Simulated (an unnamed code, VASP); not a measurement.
## Rh: VASP beside the unnamed code

Contents of INCAR:

```
PREC = Accurate
ENCUT = 600
EDIFF = 1E-7
ISMEAR = -1
SIGMA = 0.1
LREAL = False
LASPH = True
NELM = 60
ALGO = Normal
ISIF = 3
LWAVE = False
LCHARG = False
GGA = RE
IBRION = 2
NSW = 80
EDIFFG = -0.01
```

Contents of KPOINTS:

```
regular mesh
0
Gamma
  10 10 10
```

File POSCAR:

```
Rh
1.0
    0.0000000000      2.6478639740      2.6478639740
    2.6478639740      0.0000000000      2.6478639740
    2.6478639740      2.6478639740      0.0000000000
Rh
2
Direct
    0.1250000000      0.1250000000      0.1250000000
    0.8750000000      0.8750000000      0.8750000000
```

Input for the unnamed code:

```yaml
crystal:
  lattice:
    - [0.0, 2.647863974, 2.647863974]
    - [2.647863974, 0.0, 2.647863974]
    - [2.647863974, 2.647863974, 0.0]
  atoms:
    - { symbol: Rh, position: [0.125, 0.125, 0.125] }
    - { symbol: Rh, position: [0.875, 0.875, 0.875] }
hamiltonian:
  xc: revpbe
  pseudopotentials:
    kind: paw
    paw:
      Rh: "pseudopotentials/Rh.paw"
basis:
  ecutwfc: 420
  fft_grid_basis: typed
kpoints:
  mp_grid: { grid: [10, 10, 10], shift: [0, 0, 0] }
magnetization:
  spin_polarized: false
scf:
  occupations: { method: fermi_dirac, width: 0.1 }
relax:
  max_steps: 60
  f_tol: 0.01
  cell: {}
output:
  write_density: true
  write_potential: true
  elf: true
  volumetric_format: npy
```

Alike in both runs: task relaxation of cell and atoms; functional revPBE; k mesh 10 × 10 × 10; occupations fermi-dirac, width 0.1 eV; no spin polarisation.

|  | VASP | unnamed code |
| --- | --- | --- |
| version | VASP 6.6.1 | unnamed code |
| potentials or method | VASP PAW PBE potentials, release 64 (Rh_pv), cutoff 600 eV | plane waves (420 eV) with PAW, scalar-relativistic |
| valence electrons in the cell | 30 | 34 |

```csv
,VASP,unnamed code,unnamed code less VASP
relaxed volume (Å³/atom),21.36,21.36,-0.007
relaxed cell length with the largest relative difference (Å),3.924,3.924,-0.0004
```

VASP's potentials were made for PBE, not for revPBE. VASP's potentials hold 30 valence electrons a cell and the unnamed code's 34, so a difference there can come from the potentials and not from the codes.

Noted on VASP's run: the volume moved by over 15 %.

Cost of the runs:

|  | VASP | unnamed code |
| --- | --- | --- |
| wall time | not given | 4.3 s |
| run on | 1 core | 2 threads |
| processor | Intel Xeon 6975P-C (Granite Rapids) | Arm Neoverse V2 |
| launch command | `mpirun -np 1 vasp_std > vasp.out` | `dft run input.yaml --threads 2 --pin off --max-ram 5120MiB --backend cpu --events-out ev --progress --plain --runs-dir out` |

Each run was timed once on a host shared with other jobs, which can slow it. The unnamed code's time covers its whole relaxation, of 5 steps. The unnamed code was a development build. These times show the scale of the cost.
